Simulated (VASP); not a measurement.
Runs of VASP 6.6.1 on Mn. The structure is that of space group P6/mmm (No. 191), or close to it. The cells are those of the table. 

```csv
cell,k mesh,gap on the mesh (eV),pressure (GPa)
"a = 3.906, b = 3.906, c = 2.450 Å, angles 90.0, 90.0, 120.0°, 3 atoms",9 × 9 × 13,none,0.0
"a = 3.853, b = 3.853, c = 2.417 Å, angles 90.0, 90.0, 120.0°, 3 atoms",12 × 12 × 17,none,12.3
"a = 3.799, b = 3.799, c = 2.383 Å, angles 90.0, 90.0, 120.0°, 3 atoms",12 × 12 × 17,none,27.5
"a = 3.958, b = 3.958, c = 2.482 Å, angles 90.0, 90.0, 120.0°, 3 atoms",12 × 12 × 17,none,(a)
"a = 3.743, b = 3.743, c = 2.348 Å, angles 90.0, 90.0, 120.0°, 3 atoms",12 × 12 × 17,none,(b)
```

Alike in all rows: task single point; level PBE; potentials or basis VASP PAW PBE potentials, release 64 (Mn_pv); no spin polarisation; cutoff (eV) 520; smearing fermi-dirac 0.1 eV.

Question: Estimate the missing entries.

Answer: (a) -9.8; (b) 46.5.

Caveats: the run has no spin polarisation.

A gap of «none» marks levels without a gap at the run's occupations.

Run times: 5 timed runs behind this (PBE single point; inputs of 3 atoms) took 52 to 80 s of wall time each (median 63 s), on one MPI rank of Intel Xeon 6975P-C (Granite Rapids). Launch command: `mpirun -np 1 vasp_std > vasp.out`. The hosts were shared, so the times are rough.
